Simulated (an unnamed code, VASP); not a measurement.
Given: the input of a run of the unnamed code on Ba.

input.yaml

```yaml
crystal:
  lattice:
    - [-2.5556595394, 2.5556595394, 2.5556595394]
    - [2.5556595394, -2.5556595394, 2.5556595394]
    - [2.5556595394, 2.5556595394, -2.5556595394]
  atoms:
    - { symbol: Ba, position: [0.0, 0.0, 0.0] }
kpoints:
  mp_grid: { grid: [6, 6, 6] }
scf:
  occupations: { method: gaussian, width: 0.1 }
hamiltonian:
  xc: rpbe
  dispersion: d3bj
  pseudopotentials: { kind: all_electron, lapw: { basis_error: 0.002 } }
magnetization:
  noncollinear: true
  spin_orbit: true
output:
  forces: true
  stress: true
  eigenvalues: true
```

Potentials or basis: all-electron LAPW, relativistic spinors.

Launch:

```sh
$ dft run input.yaml --threads 1 --pin off --max-ram 2560MiB --backend cpu --events-out ev --progress --plain --runs-dir out
```

Task: Translate it to VASP 6.6.1. Potentials there: VASP PAW PBE potentials, release 64 (Ba_sv).

Result: As run (the cutoff follows the program's own potentials):

Contents of INCAR:

```
SYSTEM = Ba
ALGO = Fast ; EDIFF = 1E-7
ENCUT = 520 ; GGA = RP
GGA_COMPAT = .FALSE. ; ISIF = 2
ISMEAR = 0 ; IVDW = 12
LASPH = .TRUE. ; LCHARG = .FALSE.
LORBIT = 11 ; LORBMOM = .TRUE.
LREAL = .FALSE. ; LSORBIT = .TRUE.
LWAVE = .FALSE. ; MAGMOM = 0 0 0
NBANDS = 21 ; NELM = 150
PREC = Accurate ; SIGMA = 0.1
```

KPOINTS

```
k-points
0
G
  6 6 6
  0 0 0
```

File POSCAR:

```
Ba
1.0
   -2.5556595394      2.5556595394      2.5556595394
    2.5556595394     -2.5556595394      2.5556595394
    2.5556595394      2.5556595394     -2.5556595394
Ba
1
Direct
    0.0000000000      0.0000000000      0.0000000000
```

Potentials or basis: VASP PAW PBE potentials, release 64 (Ba_sv).

Run with:

```sh
$ cat potpaw_PBE.64/Ba_sv/POTCAR > POTCAR
$ mpirun -np 1 vasp_ncl > vasp.out
```

Both were run:

|  | VASP | unnamed code | unnamed code less VASP |
| --- | --- | --- | --- |
| pressure (GPa) | -5.2 | -5.3 | -0.02 |

VASP's potentials were made for PBE, not for RPBE. The unnamed code ran all-electron here, and VASP with PAW potentials.

Cost of the runs:

|  | unnamed code | VASP |
| --- | --- | --- |
| wall time | 6.3 s | not given |
| run on | 1 thread | 1 core |
| processor | Intel Xeon Platinum 8488C (Sapphire Rapids) | AMD EPYC 9R45 (Zen 5) |
| launch command | `dft run input.yaml --threads 1 --pin off --max-ram 2560MiB --backend cpu --events-out ev --progress --plain --runs-dir out` | `mpirun -np 1 vasp_ncl > vasp.out` |

Each time is that of a single run on a host shared with other jobs, which can slow it. A run may also have computed things that aren't shown. The unnamed code was a development build. These times show the scale of the cost.
